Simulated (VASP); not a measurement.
# NaScTe2 (P1) in VASP: single point with r2SCAN

Aim: the single point of NaScTe2 with r2SCAN.

Everything below comes from runs of VASP 6.6.1. Logs are shortened: lines on timing, memory, paths and dates and some standing lists are left out, and cuts for length are marked.

## (1) The cell of the first run

The typed cell holds 16 atoms: a = 8.655 Å, b = 8.655 Å, c = 5.923 Å, α = 90.00°, β = 90.00°, γ = 90.00°.

## (2) Single point, r2SCAN

Contents of POSCAR:

```
NaScTe2
1.0
    8.6553360000      0.0000000000      0.0000000000
    0.0000000000      8.6553360000      0.0000000000
    0.0000000000      0.0000000000      5.9234440000
Na Te Sc
4 8 4
Direct
    0.0154233181      0.0086603224      0.0251451689
    0.0127992720      0.5061809270      0.0068997023
    0.4761403832      0.0052694661     -0.0114571861
    0.4955390524      0.4921350251      0.0013858492
   -0.0016380647     -0.0060097031      0.5032307219
    0.2577975020      0.2587579500     -0.0001249273
    0.0080920024      0.4958181866      0.4932529117
    0.2447211755      0.7425946260     -0.0050946713
    0.5045244922      0.0001974505      0.5055263458
    0.7403766879      0.2541992593     -0.0032808616
    0.5023337049      0.4977514449      0.5101361640
    0.7544160042      0.7529014472     -0.0054019250
    0.2436550124      0.2467700850      0.4788764779
    0.2569464663      0.7617789766      0.5205829582
    0.7359535205      0.2453355941      0.5005918854
    0.7396310207      0.7448241177      0.5122636426
```

Contents of INCAR.step1:

```
PREC     = Accurate       # precision mode
ENCUT    = 520            # plane-wave cutoff, eV
ISMEAR   = -1             # smearing method
SIGMA    = 0.19           # smearing width, eV
LREAL    = Auto         
LASPH    = True           # aspherical terms in the spheres
NELM     = 80             # most SCF steps
NBANDS   = 74             # bands
GGA      = PE             # functional
ALGO     = Normal         # electronic algorithm
EDIFF    = 1E-4           # SCF threshold, eV
LWAVE    = True           # write WAVECAR
LCHARG   = False          # write CHGCAR
```

Contents of INCAR.step2:

```
PREC     = Accurate       # precision mode
ENCUT    = 520            # plane-wave cutoff, eV
EDIFF    = 1E-7           # SCF threshold, eV
ISMEAR   = -1             # smearing method
SIGMA    = 0.19           # smearing width, eV
LREAL    = Auto         
LASPH    = True           # aspherical terms in the spheres
NELM     = 80             # most SCF steps
ALGO     = Normal         # electronic algorithm
ISIF     = 2              # what is computed and relaxed
LWAVE    = False          # write WAVECAR
LCHARG   = True           # write CHGCAR
METAGGA  = R2SCAN         # meta-GGA
LMIXTAU  = True         
LELF     = True           # ELF
LVHAR    = True         
NBANDS   = 74             # bands
ISTART   = 1
```

Contents of KPOINTS:

```
regular mesh
0
Gamma
  2 2 2
```

Potentials or basis: VASP PAW PBE potentials, release 64 (Na_pv, Te, Sc_sv).

Command:

```bash
> cat potpaw_PBE.64/Na_pv/POTCAR potpaw_PBE.64/Te/POTCAR potpaw_PBE.64/Sc_sv/POTCAR > POTCAR
> cp INCAR.step1 INCAR
> mpirun -np 1 vasp_std > vasp.out
> cp INCAR.step2 INCAR
> mpirun -np 1 vasp_std > vasp.out
```

OUTCAR:

```text
PREC = Accurate
   ENCUT = 520
   EDIFF = 1E-7
   ISMEAR = -1
   LREAL = Auto
   LASPH = True
   NELM = 80
   ISIF = 2
   METAGGA = R2SCAN
   ISTART = 1

 ion  position               nearest neighbor table
   1  0.015  0.009  0.025-   5 2.84   6 3.02   8 3.05   5 3.10  12 3.17  10 3.20
   2  0.013  0.506  0.007-   8 2.87   7 2.88   6 3.01   7 3.04  12 3.09  10 3.21
   3  0.476  0.005  0.989-   9 2.87   6 2.90   8 3.03   9 3.07  10 3.14
   4  0.496  0.492  0.001-   6 2.88  11 2.91  10 2.96  11 3.01   8 3.07  12 3.18
   5  0.998  0.994  0.503-   1 2.84  14 3.01  13 3.05   1 3.10  16 3.11  15 3.15
   6  0.258  0.259  1.000-  13 2.84   4 2.88   3 2.90   2 3.01   1 3.02  13 3.09
   7  0.008  0.496  0.493-   2 2.88  13 2.97   2 3.04  14 3.16  16 3.17  15 3.20
   8  0.245  0.743  0.995-  14 2.82   2 2.87   3 3.03   1 3.05   4 3.07  14 3.12
   9  0.505  0.000  0.506-   3 2.87  15 2.92  14 2.98  16 3.00   3 3.07  13 3.11
  10  0.740  0.254  0.997-  15 2.94   4 2.96  15 2.99   3 3.14   1 3.20   2 3.21
  11  0.502  0.498  0.510-   4 2.91  16 2.97  15 2.98   4 3.01  14 3.12  13 3.13
  12  0.754  0.753  0.995-  16 2.86  16 3.07   2 3.09   1 3.17   4 3.18
  13  0.244  0.247  0.479-   6 2.84   7 2.97   5 3.05   6 3.09   9 3.11  11 3.13
  14  0.257  0.762  0.521-   8 2.82   9 2.98   5 3.01   8 3.12  11 3.12   7 3.16
  15  0.736  0.245  0.501-   9 2.92  10 2.94  11 2.98  10 2.99   5 3.15   7 3.20
  16  0.740  0.745  0.512-  12 2.86  11 2.97   9 3.00  12 3.07   5 3.11   7 3.17

  LATTYP: Found a simple tetragonal cell.
 ALAT       =     8.6553360000
 C/A-ratio  =     0.6843690412

  Lattice vectors:

 A1 = (   8.6553360000,   0.0000000000,   0.0000000000)
 A2 = (   0.0000000000,   8.6553360000,   0.0000000000)
 A3 = (   0.0000000000,   0.0000000000,   5.9234440000)

Analysis of symmetry for initial positions (statically):
=====================================================================
 Subroutine PRICEL returns:
 Original cell was already a primitive cell.

 Routine SETGRP: Setting up the symmetry group for a
 simple tetragonal supercell.

 Subroutine GETGRP returns: Found  1 space group operations
 (whereof  1 operations were pure point group operations)
 out of a pool of 16 trial point group operations.

The static configuration has the point symmetry C_1 .

Analysis of symmetry for dynamics (positions and initial velocities):
=====================================================================
 Subroutine PRICEL returns:
 Original cell was already a primitive cell.

 Routine SETGRP: Setting up the symmetry group for a
 simple tetragonal supercell.

 Subroutine GETGRP returns: Found  1 space group operations
 (whereof  1 operations were pure point group operations)
 out of a pool of 16 trial point group operations.

The dynamic configuration has the point symmetry C_1 .

 Subroutine INISYM returns: Found  1 space group operations
 (whereof  1 operations are pure point group operations),
 and found     1 'primitive' translations

----------------------------------------------------------------------------------------

                                     Primitive cell

  volume of cell :     443.7539

  direct lattice vectors                    reciprocal lattice vectors
     8.655336000  0.000000000  0.000000000     0.115535665  0.000000000  0.000000000
     0.000000000  8.655336000  0.000000000     0.000000000  0.115535665  0.000000000
     0.000000000  0.000000000  5.923444000     0.000000000  0.000000000  0.168820706

  length of vectors
     8.655336000  8.655336000  5.923444000     0.115535665  0.115535665  0.168820706

  position of ions in fractional coordinates (direct lattice)
     0.015423318  0.008660322  0.025145169
     0.012799272  0.506180927  0.006899702
     0.476140383  0.005269466  0.988542814
     0.495539052  0.492135025  0.001385849
     0.998361935  0.993990297  0.503230722
     0.257797502  0.258757950  0.999875073
[... 8 lines left out ...]
     0.735953520  0.245335594  0.500591885
     0.739631021  0.744824118  0.512263643

  ion indices of the primitive-cell ions
   primitive index   ion index
                 1           1
                 2           2
                 3           3
                 4           4
                 5           5
                 6           6
[... 8 lines left out ...]
                15          15
                16          16

----------------------------------------------------------------------------------------

 KPOINTS: regular mesh

Automatic generation of k-mesh.
 Grid dimensions read from file:
 generate k-points for:    2    2    2

 Generating k-lattice:

  Cartesian coordinates                     Fractional coordinates (reciprocal lattice)
     0.057767832  0.000000000  0.000000000     0.500000000  0.000000000  0.000000000
     0.000000000  0.057767832  0.000000000     0.000000000  0.500000000  0.000000000
     0.000000000  0.000000000  0.084410353     0.000000000  0.000000000  0.500000000

  Length of vectors
     0.057767832  0.057767832  0.084410353

  Shift w.r.t. Gamma in fractional coordinates (k-lattice)
     0.000000000  0.000000000  0.000000000

 Subroutine IBZKPT returns following result:
 ===========================================

 Found      8 irreducible k-points:

 Following reciprocal coordinates:
            Coordinates               Weight
  0.000000  0.000000  0.000000      1.000000
  0.500000  0.000000  0.000000      1.000000
  0.000000  0.500000  0.000000      1.000000
  0.500000  0.500000  0.000000      1.000000
  0.000000  0.000000  0.500000      1.000000
  0.500000  0.000000  0.500000      1.000000
  0.000000  0.500000  0.500000      1.000000
  0.500000  0.500000  0.500000      1.000000
   k-points           NKPTS =      8   k-points in BZ     NKDIM =      8   number of bands    NBANDS=     74
   number of dos      NEDOS =    301   number of ions     NIONS =     16
   total plane-waves  NPLWV = 196608
   dimension x,y,z NGX =    64 NGY =   64 NGZ =   48
   dimension x,y,z NGXF=   128 NGYF=  128 NGZF=   96
   ions per type =               4   8   4
   NGX,Y,Z   is equivalent  to a cutoff of  12.29, 12.29, 13.47 a.u.
   NGXF,Y,Z  is equivalent  to a cutoff of  24.59, 24.59, 26.94 a.u.
 SYSTEM =  unknown system
   PREC   = accura    normal or accurate (medium, high low for compatibility)
   ISTART =      1    job   : 0-new  1-cont  2-samecut
   ICHARG =      0    charge: 1-file 2-atom 10-const
   ISPIN  =      1    spin polarized calculation?
   LNONCOLLINEAR =      F non collinear calculations
   LSORBIT =      F    spin-orbit coupling
   LASPH  =      T    aspherical Exc in radial PAW
   ENCUT  =  520.0 eV  38.22 Ry    6.18 a.u.  16.09 16.09 11.01*2*pi/ulx,y,z
   NELM   =     80;   NELMIN=  2; NELMDL=  0     # of ELM steps
   EDIFF  = 0.1E-06   stopping-criterion for ELM
   LREAL  =      T    real-space projection
   EDIFFG = 0.1E-05   stopping-criterion for IOM
   NSW    =      0    number of steps for IOM
   IBRION =     -1    ionic relax: 0-MD 1-quasi-New 2-CG
   NFREE  =      0    steps in history (QN), initial steepest desc. (CG)
   ISIF   =      2    stress and relaxation
   ISYM   =      2    0-nonsym 1-usesym 2-fastsym
   POTIM  = 0.5000    time-step for ionic-motion
   TEBEG  =    0.0;   TEEND  =   0.0 temperature during run
   PSTRESS=    0.0 pullay stress
   NELECT =     120.0000    total number of electrons
   NUPDOWN=      -1.0000    fix difference up-down
   EMIN   =  10.00;   EMAX   =-10.00  energy-range for DOS
   EFERMI =   0.00;   METHOD = LEGACY
   ISMEAR =    -1;   SIGMA  =   0.19  broadening in eV -4-tet -1-fermi 0-gaus
   EFERMI_NEDOS =   21; number of points for ismear=-14 and -15
   IALGO  =     38    algorithm
   IMIX   =      4    mixing-type and parameters
     AMIX     =   0.40;   BMIX     =  1.00
     AMIX_MAG =   1.60;   BMIX_MAG =  1.00
  volume/ion in A,a.u.               =      27.73       187.16
  Fermi-wavevector in a.u.,A,eV,Ry     =   1.058655  2.000568 15.248740  1.120751
  Thomas-Fermi vector in A             =   2.193972
   LORBIT       =      0    0 simple, 1 ext, 2 COOP (PROOUT), +10 PAW based schemes
   METAGGA = R2SCAN    functional components
   LHFCALC =     F    Hartree Fock is set to
   AEXX    =    0.0000 exact exchange contribution
   IVDW    =     0    specifies the selected vdW correction
   LEPSILON=     F    determine dielectric tensor
   LRPA    =     F    only Hartree local field effects (RPA)
 non-spin polarized calculation
  energy-cutoff  :      520.00
  volume of cell :      443.75
 maximum number of plane-waves:     12008
   NGX = 33   NGY = 33   NGZ = 23

 number of electron     119.9999983 magnetization

 Free energy of the ion-electron system (eV)
  ---------------------------------------------------
  ext. energy  EPLUGINS =         0.00000000
  ---------------------------------------------------
  free energy    TOTEN  =      -281.91941941 eV

  energy without entropy =     -281.43294611  energy(sigma->0) =     -281.67618276

 E-fermi :   4.4429     XC(G=0):  -9.5449

 val. band max:        4.3952609306   @ k =   0.0000   0.0000   0.5000
 cond. band min:       4.4452486532   @ k =   0.0000   0.0000   0.0000
 fundamental gap:      0.0499877227
 Fermi energy:         4.4429374697

 k-point     1 :       0.0000    0.0000    0.0000
  band No.  band energies     occupation
      1     -48.6314      2.00000
      2     -48.6142      2.00000
      3     -48.6039      2.00000
      4     -48.5992      2.00000
      5     -26.2730      2.00000
      6     -26.2675      2.00000
[... 64 lines left out ...]
     71       5.8398      0.00128
     72       5.8494      0.00122

 k-point     2 :       0.5000    0.0000    0.0000
  band No.  band energies     occupation
      1     -48.6314      2.00000
      2     -48.6142      2.00000
      3     -48.6039      2.00000
      4     -48.5992      2.00000
      5     -26.2716      2.00000
      6     -26.2674      2.00000
[... 64 lines left out ...]
     71       5.9039      0.00092
     72       5.9876      0.00059

 k-point     3 :       0.0000    0.5000    0.0000
  band No.  band energies     occupation
      1     -48.6314      2.00000
      2     -48.6142      2.00000
      3     -48.6039      2.00000
      4     -48.5992      2.00000
      5     -26.2729      2.00000
      6     -26.2659      2.00000
[... 364 lines left out ...]
     71       6.3053      0.00011
     72       6.3540      0.00009

 k-point     8 :       0.5000    0.5000    0.5000
  band No.  band energies     occupation
      1     -48.6314      2.00000
      2     -48.6142      2.00000
      3     -48.6039      2.00000
      4     -48.5993      2.00000
      5     -26.2715      2.00000
      6     -26.2657      2.00000
[... 64 lines left out ...]
     71       6.1248      0.00029
     72       6.1402      0.00026
 [bands above 72 left out]

------------------------ aborting loop because EDIFF is reached ----------------------------------------

  FORCE on cell =-STRESS in cart. coord.  units (eV):
  Direction    XX          YY          ZZ          XY          YZ          ZX
  --------------------------------------------------------------------------------------
  -------------------------------------------------------------------------------------
  Total       -0.4351554     -0.2943075      2.6430938      0.2914814     -0.0699662     -0.2115449
  in kB       -1.5711326     -1.0625998      9.5429138      1.0523960     -0.2526136     -0.7637848
  external PRESSURE =       2.3030605 kB  Pullay stress =       0.0000000 kB

 VOLUME and BASIS-vectors are now :
 -----------------------------------------------------------------------------
  energy-cutoff  :      520.00
  volume of cell :      443.75
      direct lattice vectors                 reciprocal lattice vectors
     8.655336000  0.000000000  0.000000000     0.115535665  0.000000000  0.000000000
     0.000000000  8.655336000  0.000000000     0.000000000  0.115535665  0.000000000
     0.000000000  0.000000000  5.923444000     0.000000000  0.000000000  0.168820706

 POSITION                                       TOTAL-FORCE (eV/Angst)
 -----------------------------------------------------------------------------------
      0.13349      0.07496      0.14895        -0.261028      0.022122     -0.563469
      0.11078      4.38117      0.04087        -0.469639     -0.304530     -0.325771
      4.12115      0.04561      5.85558         0.410960     -0.237178      0.387462
      4.28906      4.25959      0.00821         0.205082      0.443763      0.217042
      8.64116      8.60332      2.98086         0.078566      0.204712      0.439008
      2.23132      2.23964      5.92270        -0.331446     -0.147292     -0.047952
[... 8 lines left out ...]
      6.36993      2.12346      2.96523         0.460197      0.187766      0.008228
      6.40176      6.44670      3.03437         0.265244     -0.170206     -0.085048
 -----------------------------------------------------------------------------------
    total drift:                                0.005477     -0.012091     -0.022691

  FREE ENERGIE OF THE ION-ELECTRON SYSTEM (eV)
  ---------------------------------------------------
  free  energy   TOTEN  =      -281.9194194055 eV

  energy  without entropy=     -281.4329461127  energy(sigma->0) =     -281.67618276
```

It took 39 min on 1 thread of Intel Xeon 6975P-C (Granite Rapids), shared host; peak memory 0.65 GiB.

Results:

* Free energy: -281.9194 eV
* Pressure: 0.2 GPa
* Largest force: 0.648 eV/Å
* Band gap on the k mesh: 0.07 eV (least direct gap 0.12 eV)

Forces in eV/Å, atoms in the order of the input:
```
Na  -0.261  0.022 -0.563
Na  -0.470 -0.305 -0.326
Na   0.411 -0.237  0.387
Na   0.205  0.444  0.217
Te   0.079  0.205  0.439
Te  -0.331 -0.147 -0.048
Te  -0.246  0.015  0.337
Te   0.327  0.267  0.186
Te  -0.236 -0.135 -0.464
Te   0.412 -0.217  0.095
Te  -0.114  0.110 -0.309
Te  -0.097  0.094  0.140
Sc  -0.228  0.079  0.124
Sc  -0.175 -0.211 -0.139
Sc   0.460  0.188  0.008
Sc   0.265 -0.170 -0.085
```

Levels at points of the mesh, in eV from the valence-band top:
| k point | band 56 | band 57 | band 58 | band 59 | band 60 | band 61 | band 62 | band 63 | band 64 | band 65 |
| --- | --- | --- | --- | --- | --- | --- | --- | --- | --- | --- |
| (0.00, 0.00, 0.00) | -0.43 | -0.36 | -0.24 | -0.11 | 0.00 | 0.12 | 0.53 | 0.56 | 0.87 | 1.17 |
| (0.50, 0.00, 0.00) | -1.04 | -1.03 | -0.92 | -0.48 | -0.22 | 0.69 | 0.85 | 0.95 | 1.00 | 1.19 |
| (0.00, 0.50, 0.00) | -1.09 | -1.06 | -0.88 | -0.35 | -0.30 | 0.71 | 0.84 | 0.88 | 0.99 | 1.19 |
| (0.50, 0.50, 0.00) | -1.02 | -0.92 | -0.85 | -0.79 | -0.74 | 0.80 | 0.82 | 0.85 | 0.89 | 1.23 |
| (0.00, 0.00, 0.50) | -0.91 | -0.68 | -0.65 | -0.45 | -0.45 | 0.07 | 0.85 | 1.46 | 1.53 | 1.56 |
| (0.50, 0.00, 0.50) | -0.94 | -0.87 | -0.70 | -0.69 | -0.57 | 0.71 | 0.96 | 1.58 | 1.61 | 1.65 |
| (0.00, 0.50, 0.50) | -0.86 | -0.82 | -0.76 | -0.66 | -0.62 | 0.72 | 0.87 | 1.60 | 1.62 | 1.64 |
| (0.50, 0.50, 0.50) | -1.78 | -0.52 | -0.45 | -0.42 | -0.35 | 1.23 | 1.28 | 1.33 | 1.40 | 1.47 |

Caveat: the k points lie up to 0.53 Å⁻¹ apart; the smearing spreads over this small gap; the atoms stand as in a frame of molecular dynamics; semilocal functionals underestimate gaps, and a narrow one can read as zero; the PAW data sets were made with another functional, which shifts forces and pressure a little; spin-orbit coupling is left out, which moves the levels of the heavy elements. A k mesh can miss the band edges.

The gap in the log of VASP goes by the Fermi energy; the results here count the filled bands.